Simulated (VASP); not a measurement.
A run of VASP 6.6.1:

File POSCAR:

```
Sr
1.0
    3.8729437865      0.0000000000      0.0000000000
    0.0000000000      3.8729437865      0.0000000000
    0.0000000000      0.0000000000      3.8729437865
Sr
1
Direct
    0.0000000000      0.0000000000      0.0000000000
```

File INCAR.step1:

```
SYSTEM = Sr
PREC = Accurate
ENCUT = 400
EDIFF = 1E-5
ISMEAR = -1
SIGMA = 0.1
LREAL = .FALSE.
LASPH = .TRUE.
NELM = 120
ALGO = Normal
ISIF = 2
LWAVE = .TRUE.
GGA = PE
NBANDS = 11
GGA_COMPAT = .FALSE.
```

INCAR.step2

```
SYSTEM = Sr
PREC = Accurate
ENCUT = 400
EDIFF = 1E-6
ISMEAR = -1
SIGMA = 0.1
LREAL = .FALSE.
LASPH = .TRUE.
NELM = 120
ALGO = Normal
ISIF = 2
LWAVE = .FALSE.
LCHARG = .TRUE.
GGA = PE
LHFCALC = .TRUE.
HFSCREEN = 0.2079
PRECFOCK = Normal
LELF = .TRUE.
LVHAR = .TRUE.
ISTART = 1
NBANDS = 11
GGA_COMPAT = .FALSE.
```

File KPOINTS:

```
regular mesh
0
G
  4 4 4
  0 0 0
```

Potentials or basis: VASP PAW PBE potentials, release 64 (Sr_sv).

Run with:

```sh
$ cat potpaw_PBE.64/Sr_sv/POTCAR > POTCAR
$ cp INCAR.step1 INCAR
$ mpirun -np 1 vasp_std > vasp.out
$ cp INCAR.step2 INCAR
$ mpirun -np 1 vasp_std > vasp.out
```

Hardware: 1 thread of Intel Xeon 8259CL (shared host).

Question: How long does it take, and how much memory?

Answer: Run time: 4.8 min on 1 thread of Intel Xeon 8259CL, on a shared host, peak memory 0.26 GiB. Counts: k points 10.
